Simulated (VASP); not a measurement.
# CmPt2 (Fd-3m) in VASP: a series of runs

The runs below take CmPt2 through single point, with r2SCAN+U.

All numbers are computed with VASP 6.6.1; they aren't measurements. Logs are shortened: lines on timing, memory, paths and dates and some standing lists are left out, and cuts for length are marked.

## Step 1: The cell of the first run

It takes space group Fd-3m (No. 227, cubic). The conventional cell has a = 7.625 Å, b = 7.625 Å, c = 7.625 Å, α = 90.00°, β = 90.00°, γ = 90.00°. Pt (site symmetry -3m) has 6 Pt at 2.70 Å and 6 Cm at 3.16 Å within 3.6 Å. Within 4.2 Å of Cm (site symmetry -43m) lie 12 Pt at 3.16 Å and 4 Cm at 3.30 Å.

## Step 2: Single point, r2SCAN+U, collinear spin

POSCAR reads:

```
CmPt2
1.0
    0.0000000000      3.8125000000      3.8125000000
    3.8125000000      0.0000000000      3.8125000000
    3.8125000000      3.8125000000      0.0000000000
Pt Cm
4 2
Direct
    0.1250000000      0.1250000000      0.1250000000
    0.6250000000      0.1250000000      0.1250000000
    0.1250000000      0.1250000000      0.6250000000
    0.1250000000      0.6250000000      0.1250000000
    0.5000000000      0.5000000000      0.5000000000
    0.7500000000      0.7500000000      0.7500000000
```

INCAR.step1 reads:

```
PREC = Accurate
ENCUT = 520
ISMEAR = -1
SIGMA = 0.05
LREAL = False
LASPH = True
NELM = 150
ISPIN = 2
MAGMOM = 0 0 0 0 7 7
LMAXMIX = 6
LDAU = True
LDAUTYPE = 2
LDAUL = -1 3
LDAUU = 0 1.8
LDAUJ = 0 0
NBANDS = 51
GGA = PE
ALGO = Normal
EDIFF = 1E-4
LWAVE = True
LCHARG = False
```

INCAR.step2 reads:

```
PREC = Accurate
ENCUT = 520
EDIFF = 1E-7
ISMEAR = -1
SIGMA = 0.05
LREAL = False
LASPH = True
NELM = 150
ALGO = Normal
ISIF = 2
LWAVE = False
LCHARG = False
ISPIN = 2
MAGMOM = 0 0 0 0 7 7
LORBIT = 11
LMAXMIX = 6
LDAU = True
LDAUTYPE = 2
LDAUL = -1 3
LDAUU = 0 1.8
LDAUJ = 0 0
LDAUPRINT = 1
METAGGA = R2SCAN
LMIXTAU = True
NBANDS = 51
ISTART = 1
```

KPOINTS reads:

```
Automatic mesh
0
Gamma
  4 4 4
```

Potentials or basis: VASP PAW PBE potentials, release 64 (Pt, Cm).

On the command line:

```
$ cat potpaw_PBE.64/Pt/POTCAR potpaw_PBE.64/Cm/POTCAR > POTCAR
$ cp INCAR.step1 INCAR
$ mpirun -np 1 vasp_std > vasp.out
$ cp INCAR.step2 INCAR
$ mpirun -np 1 vasp_std > vasp.out
```

OUTCAR:

```text
PREC = Accurate
   ENCUT = 520
   EDIFF = 1E-7
   ISMEAR = -1
   LREAL = False
   LASPH = True
   NELM = 150
   ISIF = 2
   ISPIN = 2
   LORBIT = 11
   METAGGA = R2SCAN
   ISTART = 1

 ion  position               nearest neighbor table
   1  0.125  0.125  0.125-   2 2.70   3 2.70   4 2.70   3 2.70   4 2.70   2 2.70   6 3.16   5 3.16
                             6 3.16   5 3.16   6 3.16   5 3.16
   2  0.625  0.125  0.125-   1 2.70   3 2.70   4 2.70   1 2.70   3 2.70   4 2.70   5 3.16   6 3.16
                             5 3.16   5 3.16   6 3.16   6 3.16
   3  0.125  0.125  0.625-   1 2.70   1 2.70   2 2.70   4 2.70   4 2.70   2 2.70   6 3.16   5 3.16
                             6 3.16   5 3.16   6 3.16   5 3.16
   4  0.125  0.625  0.125-   1 2.70   3 2.70   1 2.70   2 2.70   3 2.70   2 2.70   5 3.16   6 3.16
                             5 3.16   6 3.16   6 3.16   5 3.16
   5  0.500  0.500  0.500-   1 3.16   3 3.16   4 3.16   1 3.16   2 3.16   3 3.16   1 3.16   2 3.16
                             4 3.16   2 3.16   3 3.16   4 3.16   6 3.30   6 3.30   6 3.30   6 3.30
   6  0.750  0.750  0.750-   2 3.16   3 3.16   4 3.16   1 3.16   2 3.16   4 3.16   1 3.16   2 3.16
                             3 3.16   1 3.16   3 3.16   4 3.16   5 3.30   5 3.30   5 3.30   5 3.30

  LATTYP: Found a face centered cubic cell.
 ALAT       =     7.6250000000

  Lattice vectors:

 A1 = (   0.0000000000,   3.8125000000,   3.8125000000)
 A2 = (   3.8125000000,   0.0000000000,   3.8125000000)
 A3 = (   3.8125000000,   3.8125000000,   0.0000000000)

Analysis of symmetry for initial positions (statically):
=====================================================================
 Subroutine PRICEL returns:
 Original cell was already a primitive cell.

 Routine SETGRP: Setting up the symmetry group for a
 face centered cubic supercell.

 Subroutine GETGRP returns: Found 48 space group operations
 (whereof 24 operations were pure point group operations)
 out of a pool of 48 trial point group operations.

The static configuration has the point symmetry T_d .
 The point group associated with its full space group is O_h .

Analysis of symmetry for dynamics (positions and initial velocities):
=====================================================================
 Subroutine PRICEL returns:
 Original cell was already a primitive cell.

 Routine SETGRP: Setting up the symmetry group for a
 face centered cubic supercell.

 Subroutine GETGRP returns: Found 48 space group operations
 (whereof 24 operations were pure point group operations)
 out of a pool of 48 trial point group operations.

The dynamic configuration has the point symmetry T_d .
 The point group associated with its full space group is O_h .

Analysis of structural, dynamic, and magnetic symmetry:
=====================================================================
 Subroutine PRICEL returns:
 Original cell was already a primitive cell.

 Routine SETGRP: Setting up the symmetry group for a
 face centered cubic supercell.

 Subroutine GETGRP returns: Found 48 space group operations
 (whereof 24 operations were pure point group operations)
[... 197 lines left out ...]
  0.0000  0.0000  0.0000 -0.0000  0.0000  0.0134  0.0000
  0.0000  0.0000 -0.0000 -0.0000 -0.0015  0.0000  0.0153

 occupancies and eigenvectors

  o =  0.0086  v =  0.0000  0.0000  0.0000  0.0000  0.0000  0.0000  0.0000 -0.0000 -1.0000  0.0000  0.0000  0.0000  0.0000  0.0000      0.0000  0.0000  0.0000  0.0000  0.0000  0.0000  0.0000  0.0000  0.0000  0.0000  0.0000  0.0000  0.0000  0.0000
  o =  0.0134  v =  0.0000  0.0000  0.0000  0.0000  0.0000  0.0000  0.0000 -0.6124  0.0000  0.7906 -0.0000  0.0025  0.0008  0.0019      0.0000  0.0000  0.0000  0.0000  0.0000  0.0000  0.0000  0.0000  0.0000  0.0000  0.0000  0.0000  0.0000  0.0000
  o =  0.0134  v =  0.0000  0.0000  0.0000  0.0000  0.0000  0.0000  0.0000  0.0005  0.0000 -0.0006  0.0000 -0.0143  0.9998 -0.0110      0.0000  0.0000  0.0000  0.0000  0.0000  0.0000  0.0000  0.0000  0.0000  0.0000  0.0000  0.0000  0.0000  0.0000
  o =  0.0134  v =  0.0000  0.0000  0.0000  0.0000  0.0000  0.0000  0.0000 -0.0019 -0.0000  0.0025 -0.0000 -0.7904 -0.0180 -0.6123      0.0000  0.0000  0.0000  0.0000  0.0000  0.0000  0.0000  0.0000  0.0000  0.0000  0.0000  0.0000  0.0000  0.0000
  o =  0.0165  v =  0.0000  0.0000  0.0000  0.0000  0.0000  0.0000  0.0000 -0.0548 -0.0000 -0.0425 -0.0052  0.6109  0.0000 -0.7887      0.0000  0.0000  0.0000  0.0000  0.0000  0.0000  0.0000  0.0000  0.0000  0.0000  0.0000  0.0000  0.0000  0.0000
  o =  0.0165  v =  0.0000  0.0000  0.0000  0.0000  0.0000  0.0000  0.0000 -0.7887 -0.0000 -0.6109 -0.0033 -0.0425  0.0000  0.0548      0.0000  0.0000  0.0000  0.0000  0.0000  0.0000  0.0000  0.0000  0.0000  0.0000  0.0000  0.0000  0.0000  0.0000
  o =  0.0165  v =  0.0000  0.0000  0.0000  0.0000  0.0000  0.0000  0.0000 -0.0029  0.0000 -0.0022  1.0000  0.0031 -0.0000 -0.0039      0.0000  0.0000  0.0000  0.0000  0.0000  0.0000  0.0000  0.0000  0.0000  0.0000  0.0000  0.0000  0.0000  0.0000
  o =  0.9831  v = -0.0000 -1.0000 -0.0000 -0.0000  0.0000  0.0000 -0.0000  0.0000  0.0000  0.0000  0.0000  0.0000  0.0000  0.0000      0.0000  0.0000  0.0000  0.0000  0.0000  0.0000  0.0000  0.0000  0.0000  0.0000  0.0000  0.0000  0.0000  0.0000
  o =  0.9861  v = -0.0004  0.0000 -0.0003 -0.9610  0.1693 -0.0000 -0.2185  0.0000  0.0000  0.0000  0.0000  0.0000  0.0000  0.0000      0.0000  0.0000  0.0000  0.0000  0.0000  0.0000  0.0000  0.0000  0.0000  0.0000  0.0000  0.0000  0.0000  0.0000
  o =  0.9861  v =  0.7906 -0.0000  0.6124 -0.0006 -0.0001  0.0000  0.0001  0.0000  0.0000  0.0000  0.0000  0.0000  0.0000  0.0000      0.0000  0.0000  0.0000  0.0000  0.0000  0.0000  0.0000  0.0000  0.0000  0.0000  0.0000  0.0000  0.0000  0.0000
  o =  0.9861  v =  0.0003 -0.0000  0.0002  0.2764  0.5885 -0.0000 -0.7598  0.0000  0.0000  0.0000  0.0000  0.0000  0.0000  0.0000      0.0000  0.0000  0.0000  0.0000  0.0000  0.0000  0.0000  0.0000  0.0000  0.0000  0.0000  0.0000  0.0000  0.0000
  o =  0.9870  v = -0.0001 -0.0000  0.0001  0.0000  0.0346 -0.9990  0.0268  0.0000  0.0000  0.0000  0.0000  0.0000  0.0000  0.0000      0.0000  0.0000  0.0000  0.0000  0.0000  0.0000  0.0000  0.0000  0.0000  0.0000  0.0000  0.0000  0.0000  0.0000
  o =  0.9870  v =  0.6124  0.0000 -0.7906 -0.0000 -0.0036 -0.0003 -0.0028  0.0000  0.0000  0.0000  0.0000  0.0000  0.0000  0.0000      0.0000  0.0000  0.0000  0.0000  0.0000  0.0000  0.0000  0.0000  0.0000  0.0000  0.0000  0.0000  0.0000  0.0000
  o =  0.9870  v = -0.0028 -0.0000  0.0036 -0.0000 -0.7898 -0.0437 -0.6118  0.0000  0.0000  0.0000  0.0000  0.0000  0.0000  0.0000      0.0000  0.0000  0.0000  0.0000  0.0000  0.0000  0.0000  0.0000  0.0000  0.0000  0.0000  0.0000  0.0000  0.0000

 number of electron      76.0000002 magnetization      14.3438763

 Free energy of the ion-electron system (eV)
  ---------------------------------------------------
  ext. energy  EPLUGINS =         0.00000000
  ---------------------------------------------------
  free energy    TOTEN  =      -401.84966085 eV

  energy without entropy =     -401.83071654  energy(sigma->0) =     -401.84018869

 E-fermi :  11.8789     XC(G=0): -13.7448

 val. band max:       11.8408950839   @ k =   0.5000   0.5000   0.0000
 cond. band min:      11.9043359930   @ k =   0.5000   0.0000   0.0000
 fundamental gap:      0.0634409091
 Fermi energy:        11.8788706434

 spin component 1

 k-point     1 :       0.0000    0.0000    0.0000
  band No.  band energies     occupation
      1     -42.1299      1.00000
      2     -42.0293      1.00000
      3     -11.5900      1.00000
      4     -11.5900      1.00000
      5     -11.5900      1.00000
      6     -10.9843      1.00000
[... 413 lines left out ...]
     49      13.5390      0.00000
     50      13.5391      0.00000
 Fermi energy:        11.8788706434

 spin component 2

 k-point     1 :       0.0000    0.0000    0.0000
  band No.  band energies     occupation
      1     -37.5508      1.00000
      2     -37.4253      1.00000
      3      -8.7162      1.00000
      4      -8.7162      1.00000
      5      -8.7162      1.00000
      6      -8.0190      1.00000
[... 413 lines left out ...]
     49      15.4076      0.00000
     50      15.4076      0.00000
 [bands above 50 left out]

------------------------ aborting loop because EDIFF is reached ----------------------------------------

  FORCE on cell =-STRESS in cart. coord.  units (eV):
  Direction    XX          YY          ZZ          XY          YZ          ZX
  --------------------------------------------------------------------------------------
  -------------------------------------------------------------------------------------
  Total        4.7446219      4.7446219      4.7446219      0.0000000      0.0000000      0.0000000
  in kB       68.5887110     68.5887110     68.5887110      0.0000000      0.0000000      0.0000000
  external PRESSURE =      68.5887110 kB  Pullay stress =       0.0000000 kB

 VOLUME and BASIS-vectors are now :
 -----------------------------------------------------------------------------
  energy-cutoff  :      520.00
  volume of cell :      110.83
      direct lattice vectors                 reciprocal lattice vectors
     0.000000000  3.812500000  3.812500000    -0.131147541  0.131147541  0.131147541
     3.812500000  0.000000000  3.812500000     0.131147541 -0.131147541  0.131147541
     3.812500000  3.812500000  0.000000000     0.131147541  0.131147541 -0.131147541

 POSITION                                       TOTAL-FORCE (eV/Angst)
 -----------------------------------------------------------------------------------
      0.95312      0.95312      0.95312         0.000000      0.000000     -0.000000
      0.95312      2.85938      2.85938         0.000000      0.000000     -0.000000
      2.85938      2.85938      0.95312         0.000000      0.000000     -0.000000
      2.85938      0.95312      2.85938         0.000000      0.000000     -0.000000
      3.81250      3.81250      3.81250        -0.000000     -0.000000     -0.000000
      5.71875      5.71875      5.71875         0.000000      0.000000      0.000000
 -----------------------------------------------------------------------------------
    total drift:                               -0.000000     -0.000000      0.000000

  FREE ENERGIE OF THE ION-ELECTRON SYSTEM (eV)
  ---------------------------------------------------
  free  energy   TOTEN  =      -401.8496608457 eV

  energy  without entropy=     -401.8307165358  energy(sigma->0) =     -401.84018869

 total charge

# of ion       s       p       d       f       tot
--------------------------------------------------
    1        0.741   0.640   8.073   0.000   9.454
    2        0.741   0.640   8.073   0.000   9.454
    3        0.741   0.640   8.073   0.000   9.454
    4        0.741   0.640   8.073   0.000   9.454
    5        2.200   6.345   0.776   6.983  16.304
    6        2.200   6.345   0.776   6.983  16.304
--------------------------------------------------
tot          7.364  15.250  33.841  13.967  70.422

 magnetization (x)

# of ion       s       p       d       f       tot
--------------------------------------------------
    1       -0.016   0.018  -0.050   0.000  -0.048
    2       -0.016   0.018  -0.050   0.000  -0.048
    3       -0.016   0.018  -0.050   0.000  -0.048
    4       -0.016   0.018  -0.050   0.000  -0.048
    5        0.039  -0.341   0.205   6.792   6.696
    6        0.039  -0.341   0.205   6.792   6.696
--------------------------------------------------
tot          0.014  -0.610   0.211  13.584  13.199
```

It took 7.6 min on 1 thread of AMD EPYC 9R45 (Zen 5), shared host; peak memory 0.35 GiB.

Results:

* Free energy: -401.8497 eV
* Pressure: 6.9 GPa
* Net moment: 14.34 μB per cell
* Site moments: Pt -0.05; Cm +6.70 μB
* Valence electrons inside the program's atomic spheres: Pt 9.45; Cm 16.30

Eigenvalues of the final occupation matrices:
```tsv
site	spin	trace	eigenvalues
site 5 f	1	6.90	0.98 0.99 0.99 0.99 0.99 0.99 0.99
site 5 f	2	0.10	0.01 0.01 0.01 0.01 0.02 0.02 0.02
site 6 f	1	6.90	0.98 0.99 0.99 0.99 0.99 0.99 0.99
site 6 f	2	0.10	0.01 0.01 0.01 0.01 0.02 0.02 0.02
```

Caveat: the magnetic or orbital state may not be the lowest; the cell stands under pressure; the PAW data sets were made with another functional, which shifts forces and pressure a little; spin-orbit coupling is left out, which moves the levels of the heavy elements; the U is typed as a test and isn't derived for this compound.

## Step 3: Single point, r2SCAN+U, collinear spin

POSCAR is that of step 2.

INCAR.step1 reads:

```
PREC = Accurate
ENCUT = 520
ISMEAR = -1
SIGMA = 0.05
LREAL = F
LASPH = T
NELM = 150
ISPIN = 2
MAGMOM = 0 0 0 0 7 7
LMAXMIX = 6
LDAU = T
LDAUTYPE = 2
LDAUL = -1 3
LDAUU = 0 1.8
LDAUJ = 0 0
NBANDS = 51
GGA = PE
ALGO = Normal
EDIFF = 1E-4
LWAVE = T
LCHARG = F
```

INCAR.step2 reads:

```
PREC = Accurate
ENCUT = 520
EDIFF = 1E-6
ISMEAR = -1
SIGMA = 0.05
LREAL = F
LASPH = T
NELM = 150
ALGO = Normal
ISIF = 2
LWAVE = F
LCHARG = F
ISPIN = 2
MAGMOM = 0 0 0 0 7 7
LORBIT = 11
LMAXMIX = 6
LDAU = T
LDAUTYPE = 2
LDAUL = -1 3
LDAUU = 0 1.8
LDAUJ = 0 0
LDAUPRINT = 1
METAGGA = R2SCAN
LMIXTAU = T
NBANDS = 51
ISTART = 1
```

KPOINTS reads:

```
regular mesh
0
Gamma
  4 4 4
```

Potentials or basis: VASP PAW PBE potentials, release 64 (Pt, Cm).

On the command line:

```
$ cat potpaw_PBE.64/Pt/POTCAR potpaw_PBE.64/Cm/POTCAR > POTCAR
$ cp INCAR.step1 INCAR
$ mpirun -np 1 vasp_std > vasp.out
$ cp INCAR.step2 INCAR
$ mpirun -np 1 vasp_std > vasp.out
```

Wall time 6.8 min (1 thread of AMD EPYC 9R45 (Zen 5), shared host); peak memory 0.33 GiB.

It converged, with:

| Property | Result |
| --- | --- |
| Free energy | -401.8497 eV |
| Pressure | 6.9 GPa |
| Net moment | 14.34 μB per cell |
| Site moments | Pt -0.05; Cm +6.70 μB |
| Valence electrons inside the program's atomic spheres | Pt 9.45; Cm 16.30 |

Levels at points of the mesh, in eV from the Fermi level:
Spin up:
| k point | band 42 | band 43 | band 44 | band 45 | band 46 | band 47 | band 48 | band 49 |
| --- | --- | --- | --- | --- | --- | --- | --- | --- |
| (0.00, 0.00, 0.00) | -1.83 | -0.52 | -0.52 | -0.52 | 0.42 | 0.42 | 0.42 | 0.48 |
| (0.50, 0.00, 0.00) | -1.79 | -1.79 | 0.26 | 0.26 | 0.42 | 0.43 | 1.29 | 1.29 |
| (0.50, 0.50, 0.00) | -2.03 | -2.01 | -2.01 | -0.57 | -0.57 | 1.68 | 1.68 | 2.52 |
Spin down:
```
           k point  band 28  band 29  band 30  band 31  band 32  band 33  band 34  band 35
(0.00, 0.00, 0.00)    -0.95     0.17     0.18     0.18     0.18     0.38     0.38     0.38
(0.50, 0.00, 0.00)    -1.88    -1.88     0.03     0.38     0.66     0.66     2.23     2.23
(0.50, 0.50, 0.00)    -2.12    -2.06    -2.06    -0.04    -0.04     1.86     1.86     2.17
```

Eigenvalues of the final occupation matrices:
| site | spin | trace | eigenvalues |
| --- | --- | --- | --- |
| site 5 f | 1 | 6.90 | 0.98 0.99 0.99 0.99 0.99 0.99 0.99 |
| site 5 f | 2 | 0.10 | 0.01 0.01 0.01 0.01 0.02 0.02 0.02 |
| site 6 f | 1 | 6.90 | 0.98 0.99 0.99 0.99 0.99 0.99 0.99 |
| site 6 f | 2 | 0.10 | 0.01 0.01 0.01 0.01 0.02 0.02 0.02 |

Caveat: the magnetic or orbital state may not be the lowest; the cell stands under pressure; the PAW data sets were made with another functional, which shifts forces and pressure a little; spin-orbit coupling is left out, which moves the levels of the heavy elements; the U is typed as a test and isn't derived for this compound.
